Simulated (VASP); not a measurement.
Here is a VASP 6.6.1 calculation.

File INCAR:

```
PREC = Accurate ; ENCUT = 520
EDIFF = 1E-6 ; ISMEAR = 0
SIGMA = 0.05 ; LREAL = F
LASPH = T ; NELM = 150
ALGO = Normal ; ISIF = 2
LWAVE = F ; LCHARG = F
ISPIN = 2 ; MAGMOM = 0 0 0 0 0 5
LORBIT = 11 ; LMAXMIX = 6
GGA = CA ; NBANDS = 40
```

KPOINTS

```
Automatic mesh
0
Gamma
  5 5 4
```

Contents of POSCAR:

```
SmPaO4
1.0
    3.7583968991      0.0000000000      0.0000000000
    0.0000000000      3.7583968991      0.0000000000
    0.0000000000      0.0000000000      5.3834324091
O Pa Sm
4 1 1
Direct
    0.5000000000      0.0000000000      0.7362032160
    0.0000000000      0.5000000000      0.2637967840
    0.5000000000      0.0000000000      0.2637967840
    0.0000000000      0.5000000000      0.7362032160
    0.5000000000      0.5000000000      0.5000000000
    0.0000000000      0.0000000000      0.0000000000
```

Potentials or basis: VASP PAW PBE potentials, release 64 (O, Pa, Sm).

Command:

```console
$ cat potpaw_PBE.64/O/POTCAR potpaw_PBE.64/Pa/POTCAR potpaw_PBE.64/Sm/POTCAR > POTCAR
$ mpirun -np 1 vasp_std > vasp.out
```

(1) Predict the net moment.

(2) Estimate the site moments.

(3) What does it give for the largest force?

Results:

(1) 5.00 μB per cell.

(2) O -0.04; Pa +0.03; Sm +4.96 μB.

(3) 0.018 eV/Å.

Caveat: the magnetic or orbital state may not be the lowest; the PAW data sets were made with another functional, which shifts forces and pressure a little.

The LDA single point behind this (6 atoms in its input) needed 7.7 min of wall time on one MPI rank of AMD EPYC 7R43 (Zen 3). The host was shared with other jobs, which can slow a run.
